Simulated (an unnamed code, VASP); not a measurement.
One calculation of Ti2CO2, two programs

```xyz
5
Lattice="2.9514 0.0000 0.0000 -1.4757 2.5560 0.0000 0.0000 0.0000 29.6000" Properties=species:S:1:pos:R:3 pbc="T T T"
O     1.4757    0.8520    7.6908
O     0.0000    1.7040   12.1745
Ti    0.0000    1.7040    8.6190
Ti    1.4757    0.8520   11.2386
C     0.0000    0.0000    9.9311
```

Alike in both runs: task single point; functional HSE06; k mesh 6 × 6 × 1; occupations gaussian, width 0.04 eV; no spin polarisation.

|  | VASP | unnamed code |
| --- | --- | --- |
| version | VASP 6.6.1 | unnamed code |
| potentials or method | VASP PAW PBE potentials, release 64 (O, Ti_sv, C) | scalar-relativistic, plane waves, PAW |
| plane-wave cutoff (eV) | 520 | 420 |
| valence electrons in the cell | 40 | 40 |

The unnamed code gave:

```
gap on the k mesh at the Fermi level (eV) : 0.84
least direct gap on the mesh (eV)         : 1.52
```

Question: What did VASP give for the same quantities?

Answer: gap on the k mesh at the Fermi level (eV): 0.82; least direct gap on the mesh (eV): 1.50.

Run times:

- unnamed code: 17 s of wall time on 4 threads of an Intel Xeon 6975P-C (Granite Rapids), started by `dft run input.yaml --threads 4 --pin off --max-ram 10240MiB --backend cpu --events-out ev --progress --plain --runs-dir out`.

Each run was timed once on a shared host, so it is rough. A run may also have computed things that aren't shown. The unnamed code was a development build.
